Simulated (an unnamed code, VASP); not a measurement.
# One calculation of Ti, two programs

INCAR

```
SYSTEM = Ti
PREC = Accurate
ENCUT = 520
EDIFF = 1E-6
ISMEAR = 0
SIGMA = 0.15
LREAL = .FALSE.
LASPH = .TRUE.
NELM = 100
ALGO = Fast
ISIF = 2
LWAVE = .FALSE.
LCHARG = .FALSE.
GGA = PS
NBANDS = 19
```

File KPOINTS:

```
regular mesh
0
G
  24 24 14
  0 0 0
```

Contents of POSCAR:

```
Ti
1.0
    2.9004352004      0.0000000000      0.0000000000
   -1.4502176002      2.5495283241      0.0000000000
    0.0000000000      0.0000000000      4.5909904469
Ti
2
Direct
    0.3333333333      0.6666666667      0.2500000000
    0.6666666667      0.3333333333      0.7500000000
```

Input for the unnamed code:

```yaml
crystal:
  lattice:
    - [2.9004352004, 0.0, 0.0]
    - [-1.4502176002, 2.5495283241, 0.0]
    - [0.0, 0.0, 4.5909904469]
  atoms:
    - { symbol: Ti, position: [0.3333333333, 0.6666666667, 0.25] }
    - { symbol: Ti, position: [0.6666666667, 0.3333333333, 0.75] }
basis:
  ecutwfc: 420
kpoints:
  mp_grid: { grid: [24, 24, 14] }
hamiltonian:
  xc: pbesol
scf:
  occupations: { method: gaussian, width: 0.15 }
output:
  forces: true
  stress: true
  eigenvalues: true
```

Change from the starting cell: strain +0.0150 x Voigt [0, 1, 0, 0, 0, 0], atoms carried along.

Alike in both runs: task single point; functional PBEsol; k mesh 24 × 24 × 14; occupations gaussian, width 0.15 eV; no spin polarisation.

|  | VASP | unnamed code |
| --- | --- | --- |
| version | VASP 6.6.1 | unnamed code |
| potentials or method | VASP PAW PBE potentials, release 64 (Ti_sv) | scalar-relativistic, plane waves, PAW |
| plane-wave cutoff (eV) | 520 | 420 |
| valence electrons in the cell | 24 | 24 |

|  | VASP | unnamed code | unnamed code less VASP |
| --- | --- | --- | --- |
| gap on the k mesh at the Fermi level (eV) | none | none | - |
| pressure (GPa) | -2.1 | -1.7 | +0.40 |
| traceless stress, the component that is largest in VASP (GPa) | -1.18 | -1.19 | -0.010 |
| rms of the force components (eV/Å) | 0.023 | 0.024 | +0.0003 |

VASP's potentials were made for PBE, not for PBEsol. Atom by atom the forces differ by 0.000 eV/Å (rms over components). A gap of «none» marks a metal or a gap that the smearing closes. With one functional, cell and mesh, what is left measures potentials, basis and numerics.

Cost of the runs:

|  | unnamed code | VASP |
| --- | --- | --- |
| wall time | 15 s | not given |
| run on | 1 thread | 1 core |
| processor | Intel Xeon 6975P-C (Granite Rapids) | virtual AMD Turin |
| launch command | `dft run input.yaml --threads 1 --pin off --max-ram 2560MiB --backend cpu --events-out ev --progress --plain --runs-dir out` | `mpirun -np 1 vasp_std > vasp.out` |

Each run was timed once on a shared host, so it is rough. A run may also have computed things that aren't shown. The unnamed code was a development build.
